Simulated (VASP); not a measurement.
# NiO (Fm-3m) in VASP: notebook

The runs below take NiO through single point, with PBE.

Everything below comes from runs of VASP 6.6.1. Logs are shortened: lines on timing, memory, paths and dates and some standing lists are left out, and cuts for length are marked.

**Measured values to compare with.**

From “Local correlations, non-local screening, multiplets, and band formation in NiO”, 2012, arxiv:1210.6675, for a bulk crystal of NiO: band gap 4.3 eV.

How close the calculation comes is told below.

### 1 The cell of the first run

It takes space group Fm-3m (No. 225, cubic). The conventional cell has a = 4.179 Å, b = 4.179 Å, c = 4.179 Å, α = 90.00°, β = 90.00°, γ = 90.00°. Within 2.8 Å of O (site symmetry m-3m) lie 6 Ni at 2.09 Å. Within 2.8 Å of Ni (site symmetry m-3m) lie 6 O at 2.09 Å.

### 2 Single point, PBE

INCAR

```
PREC = Accurate
ENCUT = 520
EDIFF = 1E-6
ISMEAR = -1
SIGMA = 0.03
LREAL = F
LASPH = T
NELM = 100
ALGO = Normal
ISIF = 2
LWAVE = F
LCHARG = F
GGA = PE
NBANDS = 15
```

KPOINTS

```
Automatic mesh
0
Gamma
  4 4 4
```

POSCAR

```
NiO
1.0
    0.0000000000      2.0893000000      2.0893000000
    2.0893000000      0.0000000000      2.0893000000
    2.0893000000      2.0893000000      0.0000000000
O Ni
1 1
Direct
    0.5000000000      0.5000000000      0.5000000000
    0.0000000000      0.0000000000      0.0000000000
```

Potentials or basis: VASP PAW PBE potentials, release 64 (O, Ni).

Command:

```console
> cat potpaw_PBE.64/O/POTCAR potpaw_PBE.64/Ni/POTCAR > POTCAR
> mpirun -np 1 vasp_std > vasp.out
```

OUTCAR:

```text
PREC = Accurate
   ENCUT = 520
   EDIFF = 1E-6
   ISMEAR = -1
   LREAL = F
   LASPH = T
   NELM = 100
   ISIF = 2
   GGA = PE

 ion  position               nearest neighbor table
   1  0.500  0.500  0.500-   2 2.09   2 2.09   2 2.09   2 2.09   2 2.09   2 2.09
   2  0.000  0.000  0.000-   1 2.09   1 2.09   1 2.09   1 2.09   1 2.09   1 2.09

  LATTYP: Found a face centered cubic cell.
 ALAT       =     4.1786000000

  Lattice vectors:

 A1 = (   0.0000000000,   2.0893000000,   2.0893000000)
 A2 = (   2.0893000000,   0.0000000000,   2.0893000000)
 A3 = (   2.0893000000,   2.0893000000,   0.0000000000)

Analysis of symmetry for initial positions (statically):
=====================================================================
 Subroutine PRICEL returns:
 Original cell was already a primitive cell.

 Routine SETGRP: Setting up the symmetry group for a
 face centered cubic supercell.

 Subroutine GETGRP returns: Found 48 space group operations
 (whereof 48 operations were pure point group operations)
 out of a pool of 48 trial point group operations.

The static configuration has the point symmetry O_h .

Analysis of symmetry for dynamics (positions and initial velocities):
=====================================================================
 Subroutine PRICEL returns:
 Original cell was already a primitive cell.

 Routine SETGRP: Setting up the symmetry group for a
 face centered cubic supercell.

 Subroutine GETGRP returns: Found 48 space group operations
 (whereof 48 operations were pure point group operations)
 out of a pool of 48 trial point group operations.

The dynamic configuration has the point symmetry O_h .

 Subroutine INISYM returns: Found 48 space group operations
 (whereof 48 operations are pure point group operations),
 and found     1 'primitive' translations

----------------------------------------------------------------------------------------

                                     Primitive cell

  volume of cell :      18.2403

  direct lattice vectors                    reciprocal lattice vectors
     0.000000000  2.089300000  2.089300000    -0.239314603  0.239314603  0.239314603
     2.089300000  0.000000000  2.089300000     0.239314603 -0.239314603  0.239314603
     2.089300000  2.089300000  0.000000000     0.239314603  0.239314603 -0.239314603

  length of vectors
     2.954716396  2.954716396  2.954716396     0.414505051  0.414505051  0.414505051

  position of ions in fractional coordinates (direct lattice)
     0.500000000  0.500000000  0.500000000
     0.000000000  0.000000000  0.000000000

  ion indices of the primitive-cell ions
   primitive index   ion index
                 1           1
                 2           2

----------------------------------------------------------------------------------------

 KPOINTS: Automatic mesh

Automatic generation of k-mesh.
 Grid dimensions read from file:
 generate k-points for:    4    4    4

 Generating k-lattice:

  Cartesian coordinates                     Fractional coordinates (reciprocal lattice)
    -0.059828651  0.059828651  0.059828651     0.250000000  0.000000000  0.000000000
     0.059828651 -0.059828651  0.059828651     0.000000000  0.250000000  0.000000000
     0.059828651  0.059828651 -0.059828651     0.000000000  0.000000000  0.250000000

  Length of vectors
     0.103626263  0.103626263  0.103626263

  Shift w.r.t. Gamma in fractional coordinates (k-lattice)
     0.000000000  0.000000000  0.000000000

 Subroutine IBZKPT returns following result:
 ===========================================

 Found      8 irreducible k-points:

 Following reciprocal coordinates:
            Coordinates               Weight
  0.000000  0.000000  0.000000      1.000000
  0.250000  0.000000  0.000000      8.000000
  0.500000  0.000000  0.000000      4.000000
  0.250000  0.250000  0.000000      6.000000
  0.500000  0.250000  0.000000     24.000000
 -0.250000  0.250000  0.000000     12.000000
  0.500000  0.500000  0.000000      3.000000
 -0.250000  0.500000  0.250000      6.000000
   k-points           NKPTS =      8   k-points in BZ     NKDIM =      8   number of bands    NBANDS=     15
   number of dos      NEDOS =    301   number of ions     NIONS =      2
   total plane-waves  NPLWV =  13824
   dimension x,y,z NGX =    24 NGY =   24 NGZ =   24
   dimension x,y,z NGXF=    48 NGYF=   48 NGZF=   48
   ions per type =               1   1
   NGX,Y,Z   is equivalent  to a cutoff of  13.50, 13.50, 13.50 a.u.
   NGXF,Y,Z  is equivalent  to a cutoff of  27.01, 27.01, 27.01 a.u.
 SYSTEM =  unknown system
   PREC   = accura    normal or accurate (medium, high low for compatibility)
   ISTART =      0    job   : 0-new  1-cont  2-samecut
   ICHARG =      2    charge: 1-file 2-atom 10-const
   ISPIN  =      1    spin polarized calculation?
   LNONCOLLINEAR =      F non collinear calculations
   LSORBIT =      F    spin-orbit coupling
   LASPH  =      T    aspherical Exc in radial PAW
   ENCUT  =  520.0 eV  38.22 Ry    6.18 a.u.   5.49  5.49  5.49*2*pi/ulx,y,z
   NELM   =    100;   NELMIN=  2; NELMDL= -5     # of ELM steps
   EDIFF  = 0.1E-05   stopping-criterion for ELM
   LREAL  =      F    real-space projection
   EDIFFG = 0.1E-04   stopping-criterion for IOM
   NSW    =      0    number of steps for IOM
   IBRION =     -1    ionic relax: 0-MD 1-quasi-New 2-CG
   NFREE  =      0    steps in history (QN), initial steepest desc. (CG)
   ISIF   =      2    stress and relaxation
   ISYM   =      2    0-nonsym 1-usesym 2-fastsym
   POTIM  = 0.5000    time-step for ionic-motion
   TEBEG  =    0.0;   TEEND  =   0.0 temperature during run
   PSTRESS=    0.0 pullay stress
   NELECT =      16.0000    total number of electrons
   NUPDOWN=      -1.0000    fix difference up-down
   EMIN   =  10.00;   EMAX   =-10.00  energy-range for DOS
   EFERMI =   0.00;   METHOD = LEGACY
   ISMEAR =    -1;   SIGMA  =   0.03  broadening in eV -4-tet -1-fermi 0-gaus
   EFERMI_NEDOS =   21; number of points for ismear=-14 and -15
   IALGO  =     38    algorithm
   IMIX   =      4    mixing-type and parameters
     AMIX     =   0.40;   BMIX     =  1.00
     AMIX_MAG =   1.60;   BMIX_MAG =  1.00
  volume/ion in A,a.u.               =       9.12        61.55
  Fermi-wavevector in a.u.,A,eV,Ry     =   1.567126  2.961439 33.414345  2.455885
  Thomas-Fermi vector in A             =   2.669352
   LORBIT       =      0    0 simple, 1 ext, 2 COOP (PROOUT), +10 PAW based schemes
   GGA     = PE    functional components
   LHFCALC =     F    Hartree Fock is set to
   AEXX    =    0.0000 exact exchange contribution
   IVDW    =     0    specifies the selected vdW correction
   LEPSILON=     F    determine dielectric tensor
   LRPA    =     F    only Hartree local field effects (RPA)
 non-spin polarized calculation
  energy-cutoff  :      520.00
  volume of cell :       18.24
 maximum number of plane-waves:       531
 NGX is ok and might be reduce to    24
   NGX = 11   NGY = 11   NGZ = 11

 number of electron      16.0000004 magnetization

 Free energy of the ion-electron system (eV)
  ---------------------------------------------------
  ext. energy  EPLUGINS =         0.00000000
  ---------------------------------------------------
  free energy    TOTEN  =       -11.18191948 eV

  energy without entropy =      -11.14515396  energy(sigma->0) =      -11.16353672

 E-fermi :   7.9532     XC(G=0): -12.6819

 val. band max:        7.9137569641   @ k =  -0.2500   0.5000   0.2500
 cond. band min:       7.9555731547   @ k =   0.5000   0.2500   0.0000
 fundamental gap:      0.0418161906
 Fermi energy:         7.9531923552

 k-point     1 :       0.0000    0.0000    0.0000
  band No.  band energies     occupation
      1     -12.5916      2.00000
      2       4.7411      2.00000
      3       4.7411      2.00000
      4       4.7411      2.00000
      5       5.9916      2.00000
      6       5.9916      2.00000
      7       5.9917      2.00000
      8       6.3158      2.00000
      9       6.3158      2.00000
     10       9.4759      0.00000
     11      25.6869      0.00000
     12      26.9399      0.00000
     13      26.9399      0.00000
     14      26.9399      0.00000
     15      30.4176      0.00000

 k-point     2 :       0.2500    0.0000    0.0000
  band No.  band energies     occupation
      1     -11.9762      2.00000
      2       1.7330      2.00000
      3       3.2395      2.00000
      4       3.2395      2.00000
      5       6.4043      2.00000
      6       6.4043      2.00000
      7       6.5909      2.00000
      8       8.0341      0.12616
      9       8.0341      0.12612
     10      12.1540      0.00000
     11      20.1670      0.00000
     12      24.3644      0.00000
     13      24.3644      0.00000
     14      28.4095      0.00000
     15      30.2965      0.00000

 k-point     3 :       0.5000    0.0000    0.0000
  band No.  band energies     occupation
      1     -11.2447      2.00000
      2      -0.2986      2.00000
      3       2.4426      2.00000
      4       2.4427      2.00000
      5       6.8131      2.00000
      6       6.8131      2.00000
      7       7.1791      2.00000
      8       9.1281      0.00000
      9       9.1281      0.00000
     10      13.5096      0.00000
     11      17.8972      0.00000
     12      22.0469      0.00000
     13      22.0469      0.00000
     14      29.3800      0.00000
     15      33.7929      0.00000
[... 55 lines left out ...]
 k-point     7 :       0.5000    0.5000    0.0000
  band No.  band energies     occupation
      1     -11.1768      2.00000
      2       0.9119      2.00000
      3       3.4735      2.00000
      4       3.4735      2.00000
      5       5.0260      2.00000
      6       6.7061      2.00000
      7       7.0741      2.00000
      8       7.0741      2.00000
      9       7.2210      2.00000
     10      14.2717      0.00000
     11      18.3891      0.00000
     12      20.3162      0.00000
     13      24.5604      0.00000
     14      24.5604      0.00000
     15      36.6697      0.00000

 k-point     8 :      -0.2500    0.5000    0.2500
  band No.  band energies     occupation
      1     -11.0735      2.00000
      2       1.7206      2.00000
      3       1.7206      2.00000
      4       2.1408      2.00000
      5       6.6745      2.00000
      6       6.6746      2.00000
      7       7.0748      2.00000
      8       7.0953      2.00000
      9       7.9138      1.57653
     10      16.5524      0.00000
     11      18.5811      0.00000
     12      18.5812      0.00000
     13      21.4457      0.00000
     14      30.0987      0.00000
     15      30.0987      0.00000

------------------------ aborting loop because EDIFF is reached ----------------------------------------

  FORCE on cell =-STRESS in cart. coord.  units (eV):
  Direction    XX          YY          ZZ          XY          YZ          ZX
  --------------------------------------------------------------------------------------
  -------------------------------------------------------------------------------------
  Total        0.0790046      0.0790046      0.0790046     -0.0000000      0.0000000      0.0000000
  in kB        6.9395337      6.9395337      6.9395337     -0.0000000      0.0000000      0.0000000
  external PRESSURE =       6.9395337 kB  Pullay stress =       0.0000000 kB

 VOLUME and BASIS-vectors are now :
 -----------------------------------------------------------------------------
  energy-cutoff  :      520.00
  volume of cell :       18.24
      direct lattice vectors                 reciprocal lattice vectors
     0.000000000  2.089300000  2.089300000    -0.239314603  0.239314603  0.239314603
     2.089300000  0.000000000  2.089300000     0.239314603 -0.239314603  0.239314603
     2.089300000  2.089300000  0.000000000     0.239314603  0.239314603 -0.239314603

 POSITION                                       TOTAL-FORCE (eV/Angst)
 -----------------------------------------------------------------------------------
      2.08930      2.08930      2.08930         0.000000      0.000000      0.000000
      0.00000      0.00000      0.00000        -0.000000     -0.000000     -0.000000
 -----------------------------------------------------------------------------------
    total drift:                                0.000000     -0.000000     -0.000000

  FREE ENERGIE OF THE ION-ELECTRON SYSTEM (eV)
  ---------------------------------------------------
  free  energy   TOTEN  =       -11.1819194830 eV

  energy  without entropy=      -11.1451539553  energy(sigma->0) =      -11.16353672
```

Wall time 5.9 s (1 thread of AMD EPYC 7R43 (Zen 3), shared host); peak memory 0.1 GiB.

What came out:

```
Free energy            : -11.1819 eV
Pressure               : 0.7 GPa
Band gap on the k mesh : zero (band 8 reaches 9.13 eV, above the bottom of band 9 at 6.32 eV)
```

Caveat: the k points lie up to 0.65 Å⁻¹ apart; the run has no spin polarisation; semilocal functionals often make such compounds metallic where correlation or magnetic order opens a gap, which also shifts bond lengths.

### 3 Single point, PBE

INCAR

```
SYSTEM = NiO
ALGO = Normal
EDIFF = 1E-6
ENCUT = 520
GGA = PE
ISIF = 2
ISMEAR = -1
LASPH = .True.
LCHARG = .False.
LREAL = .False.
LWAVE = .False.
NBANDS = 15
NELM = 80
PREC = Accurate
SIGMA = 0.03
```

KPOINTS

```
k-points
0
Gamma
  8 8 8
  0 0 0
```

POSCAR is that of step 2.

Potentials or basis: VASP PAW PBE potentials, release 64 (O, Ni).

Command:

```console
> cat potpaw_PBE.64/O/POTCAR potpaw_PBE.64/Ni/POTCAR > POTCAR
> mpirun -np 1 vasp_std > vasp.out
```

It took 12 s on 1 thread of AMD EPYC 7R43 (Zen 3), shared host; peak memory 0.1 GiB.

It converged, with:

```
Free energy            : -11.3635 eV
Pressure               : -2.0 GPa
Band gap on the k mesh : zero (band 8 reaches 9.12 eV, above the bottom of band 9 at 6.31 eV)
```

Levels at points of the mesh, in eV from the Fermi level:
```csv
k point,band 6,band 7,band 8,band 9,band 10,band 11
"(0.00, 0.00, 0.00)",-1.92,-1.92,-1.60,-1.60,1.57,17.79
"(0.50, 0.00, 0.00)",-1.10,-0.73,1.22,1.22,5.61,9.99
"(0.50, 0.50, 0.00)",-1.21,-0.84,-0.84,-0.69,6.37,10.49
```

Caveat: the run has no spin polarisation; semilocal functionals often make such compounds metallic where correlation or magnetic order opens a gap, which also shifts bond lengths. Spin polarisation is off, so any magnetic state and its effect on volume and gap are missing.

(Part 1 of 2 ends here.)
